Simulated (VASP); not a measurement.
Wanted: the native input for a VASP 6.6.1 run.

| Item | Value |
| --- | --- |
| Task | single point |
| Functional | PBE |
| Potentials or basis | VASP PAW PBE potentials, release 64 (Cd, Hg, Te) |
| Cutoff | 520 eV |
| k mesh | 4 × 2 × 2 |
| Occupations | gaussian, width 0.1 eV |
| Spin | no spin polarisation |
| Dipole correction | no |
| Further INCAR settings | ALGO = Normal; EDIFF = 1e-06; NBANDS = 66 |

The structure of CdHg2Te3 lies in POSCAR:

```
CdHg2Te3
1.0
    3.9556660058     -2.4563738431      0.0013677047
    3.9556660058      7.3691215292      0.0013677047
   -0.8354257182      0.0000000000     10.5001963771
Cd Hg Te
2 4 6
Direct
    0.6899716131      0.3100283869      0.5000000000
    0.1899716131      0.8100283869      0.5000000000
    0.6884932854      0.0007357526      0.8328234277
    0.1884932854      0.5007357526      0.8328234277
    0.1546497283      0.1561212336      0.1671765723
    0.6546497283      0.6561212336      0.1671765723
    0.5040128029      0.0173380290      0.3424027739
    0.0040128029      0.5173380290      0.3424027739
    0.7408860152      0.2591139848      0.0000000000
    0.2408860152      0.7591139848      0.0000000000
    0.2219865551      0.2566626130      0.6575972261
    0.7219865551      0.7566626130      0.6575972261
```

These files were run (other wordings do the same):

INCAR

```
SYSTEM = CdHg2Te3
ALGO = Normal
EDIFF = 1E-6
ENCUT = 520
GGA = PE
ISIF = 2
ISMEAR = 0
LASPH = .TRUE.
LCHARG = .FALSE.
LREAL = .FALSE.
LWAVE = .FALSE.
NBANDS = 66
NELM = 60
PREC = Accurate
SIGMA = 0.1
```

KPOINTS

```
k-points
0
G
  4 2 2
  0 0 0
```

Potentials or basis: VASP PAW PBE potentials, release 64 (Cd, Hg, Te).

Run with:

```console
$ cat potpaw_PBE.64/Cd/POTCAR potpaw_PBE.64/Hg/POTCAR potpaw_PBE.64/Te/POTCAR > POTCAR
$ mpirun -np 1 vasp_std > vasp.out
```

Results of the run:

| Quantity | Value |
| --- | --- |
| Pressure | 0.2 GPa |
| Largest force | 0.037 eV/Å |
| Band gap on the k mesh | 0.76 eV |

Caveat: spin-orbit coupling is left out, which moves the levels of the heavy elements.

Wall time 6.2 min on 1 thread of Intel Xeon 8481C, with other jobs on the host, peak memory 0.6 GiB.
